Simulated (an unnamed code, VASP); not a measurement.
**AlGaN2: VASP beside the unnamed code**

Contents of POSCAR:

```
AlGaN2
1.0
    2.9225650159      0.0000000000      0.0000000000
    0.0000000000      2.9225650159      0.0000000000
    0.0000000000      0.0000000000      3.9527089598
Al N Ga
1 2 1
Direct
    0.0000000000      0.0000000000      0.0000000000
    0.0000000000      0.0000000000      0.5000000000
    0.5000000000      0.5000000000      0.0000000000
    0.5000000000      0.5000000000      0.5000000000
```

The input INCAR.step1:

```
SYSTEM = AlGaN2
  ALGO = Normal
  EDIFF = 1E-5
  ENCUT = 660
  GGA = PE
  GGA_COMPAT = .False.
  ISMEAR = 0
  LASPH = .True.
  LCHARG = .False.
  LREAL = .False.
  LWAVE = .True.
  NBANDS = 21
  NELM = 120
  PREC = Accurate
  SIGMA = 0.01
```

INCAR.step2

```
SYSTEM = AlGaN2
  ALGO = Normal
  EDIFF = 1E-6
  ENCUT = 660
  GGA_COMPAT = .False.
  ISIF = 2
  ISMEAR = 0
  ISTART = 1
  LASPH = .True.
  LCHARG = .True.
  LELF = .True.
  LMIXTAU = .True.
  LREAL = .False.
  LVHAR = .True.
  LWAVE = .False.
  METAGGA = R2SCAN
  NBANDS = 21
  NELM = 120
  PREC = Accurate
  SIGMA = 0.01
```

The input KPOINTS:

```
k-points
0
Gamma
  8 8 6
  0 0 0
```

Input for the unnamed code:

```yaml
crystal:
  lattice:
    - [2.9225650159, 0.0, 0.0]
    - [0.0, 2.9225650159, 0.0]
    - [0.0, 0.0, 3.9527089598]
  atoms:
    - { symbol: Al, position: [0.0, 0.0, 0.0] }
    - { symbol: "N", position: [0.0, 0.0, 0.5] }
    - { symbol: Ga, position: [0.5, 0.5, 0.5] }
    - { symbol: "N", position: [0.5, 0.5, 0.0] }
kpoints:
  mp_grid: { grid: [8, 8, 6] }
  band_path:
    path:
      - [0.0, 0.0, 0.0]
      - [0.0, 0.5, 0.0]
      - [0.5, 0.5, 0.0]
      - [0.0, 0.0, 0.5]
      - [0.0, 0.5, 0.5]
      - [0.5, 0.5, 0.5]
    npoints: 1
hamiltonian:
  xc: r2scan
scf:
  occupations: { method: fixed }
  n_extra_bands: 5
output:
  forces: true
  stress: true
  eigenvalues: true
```

Change from the starting cell: uniaxial z strain -4.5%.

Alike in both runs: task single point; functional r2SCAN; k mesh 8 × 8 × 6; no spin polarisation.

```csv
,VASP,unnamed code
version,VASP 6.6.1,unnamed code
potentials or method,"VASP PAW PBE potentials, release 64 (Al, N, Ga_d)","plane waves, PAW"
plane-wave cutoff (eV),660,500
occupations,"gaussian, width 0.01 eV",fixed
valence electrons in the cell,26,26
```

VASP gave:

- gap on the k mesh at the Fermi level (eV): 2.10
- pressure (GPa): 14.8

Problem. Estimate the unnamed code's values.

Solution. gap on the k mesh at the Fermi level (eV): 2.13; pressure (GPa): 14.2.

VASP's potentials were made for PBE, not for r2SCAN.
